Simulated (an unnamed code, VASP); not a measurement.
# One calculation of SrTe, two programs

Contents of POSCAR:

```
SrTe
1.0
    0.0000000000      3.3527582064      3.3527582064
    3.3527582064      0.0000000000      3.3527582064
    3.3527582064      3.3527582064      0.0000000000
Sr Te
1 1
Direct
    0.0000000000      0.0000000000      0.0000000000
    0.5000000000      0.5000000000      0.5000000000
```

The input INCAR.step1:

```
SYSTEM = SrTe
  PREC = Accurate
  ENCUT = 400
  EDIFF = 1E-5
  ISMEAR = 0
  SIGMA = 0.01
  LREAL = .False.
  LASPH = .True.
  NELM = 120
  ALGO = Normal
  ISIF = 2
  LWAVE = .True.
  LCHARG = .False.
  NBANDS = 15
  GGA = PE
  GGA_COMPAT = .False.
```

INCAR.step2

```
SYSTEM = SrTe
  PREC = Accurate
  ENCUT = 400
  EDIFF = 1E-6
  ISMEAR = 0
  SIGMA = 0.01
  LREAL = .False.
  LASPH = .True.
  NELM = 120
  ALGO = Normal
  ISIF = 2
  LWAVE = .False.
  LCHARG = .False.
  GGA = PE
  LHFCALC = .True.
  AEXX = 0.25
  PRECFOCK = Normal
  NBANDS = 15
  ISTART = 1
  GGA_COMPAT = .False.
```

KPOINTS

```
Automatic mesh
0
Gamma
  4 4 4
  0 0 0
```

Input for the unnamed code:

```yaml
crystal:
  lattice:
    - [0.0, 3.3527582064, 3.3527582064]
    - [3.3527582064, 0.0, 3.3527582064]
    - [3.3527582064, 3.3527582064, 0.0]
  atoms:
    - { symbol: Sr, position: [0.0, 0.0, 0.0] }
    - { symbol: Te, position: [0.5, 0.5, 0.5] }
kpoints:
  mp_grid: { grid: [4, 4, 4] }
  band_path:
    path:
      - [0.0, 0.0, 0.0]
      - [0.5, 0.0, 0.5]
      - [0.625, 0.25, 0.625]
      - [0.375, 0.375, 0.75]
      - [0.5, 0.5, 0.5]
      - [0.5, 0.25, 0.75]
    npoints: 1
hamiltonian:
  xc: pbe0
scf:
  occupations: { method: fixed }
  n_extra_bands: 4
output:
  forces: true
  stress: true
  eigenvalues: true
```

Alike in both runs: task single point; functional PBE0; k mesh 4 × 4 × 4; no spin polarisation.

```csv
,VASP,unnamed code
version,VASP 6.6.1,unnamed code
potentials or method,"VASP PAW PBE potentials, release 64 (Sr_sv, Te)","plane waves, PAW"
plane-wave cutoff (eV),400,420
occupations,"gaussian, width 0.01 eV",fixed
valence electrons in the cell,16,26
```

```tsv
	VASP	unnamed code	unnamed code less VASP
gap on the k mesh at the Fermi level (eV)	3.18	3.15	-0.031
pressure (GPa)	-0.2	-0.1	+0.12
```

VASP's potentials hold 16 valence electrons a cell and the unnamed code's 26, so a difference there can come from the potentials and not from the codes. The unnamed code's warnings: stress exchange threshold loose, stress scf threshold loose.

Spin-orbit coupling is off throughout.
